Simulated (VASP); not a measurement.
Set up this calculation in VASP 6.6.1, as the native input.

```yaml
Task: single point
Functional: revPBE
Potentials_or_basis: VASP PAW PBE potentials, release 64 (Sr_sv, Zn)
Cutoff: 500 eV
k_mesh: 4 × 4 × 4
Occupations: fermi-dirac, width 0.1 eV
Spin: no spin polarisation
Dipole_correction: no
Further_INCAR_settings: ALGO = Normal; EDIFF = 1e-06; NBANDS = 29
```

The structure of Sr3Zn lies in POSCAR:

```
Sr3Zn
1.0
    5.4799420000      0.0000000000      0.0000000000
    0.0000000000      5.4799420000      0.0000000000
    0.0000000000      0.0000000000      5.4799420000
Sr Zn
3 1
Direct
    0.5000000000      0.0000000000      0.5000000000
    0.5000000000      0.5000000000      0.0000000000
    0.0000000000      0.5000000000      0.5000000000
    0.0000000000      0.0000000000      0.0000000000
```

One way to write it, as run:

INCAR

```
SYSTEM = Sr3Zn
PREC     = Accurate       ! precision mode
ENCUT    = 500            ! plane-wave cutoff, eV
EDIFF    = 1E-6           ! SCF threshold, eV
ISMEAR   = -1             ! smearing method
SIGMA    = 0.1            ! smearing width, eV
LREAL    = .False.        ! projectors in reciprocal space
LASPH    = .True.         ! aspherical terms in the spheres
NELM     = 120            ! most SCF steps
ALGO     = Normal         ! electronic algorithm
ISIF     = 2              ! what is computed and relaxed
LWAVE    = .False.        ! write WAVECAR
LCHARG   = .True.         ! write CHGCAR
GGA      = RE             ! functional
LELF     = .True.         ! ELF
LVHAR    = .True.       
NBANDS   = 29             ! bands
GGA_COMPAT= .False.
```

KPOINTS

```
Automatic mesh
0
Gamma
  4 4 4
  0 0 0
```

Potentials or basis: VASP PAW PBE potentials, release 64 (Sr_sv, Zn).

The run is started by

```bash
$ cat potpaw_PBE.64/Sr_sv/POTCAR potpaw_PBE.64/Zn/POTCAR > POTCAR
$ mpirun -np 1 vasp_std > vasp.out
```

It gave:

- Pressure: 0.7 GPa
- Band gap on the k mesh: zero (bands 21 and 22 overlap by 0.54 eV)

Caveat: the PAW data sets were made with another functional, which shifts forces and pressure a little.

Run time: 47 s on 1 thread of Intel Xeon 8481C (shared host), peak memory 0.25 GiB.
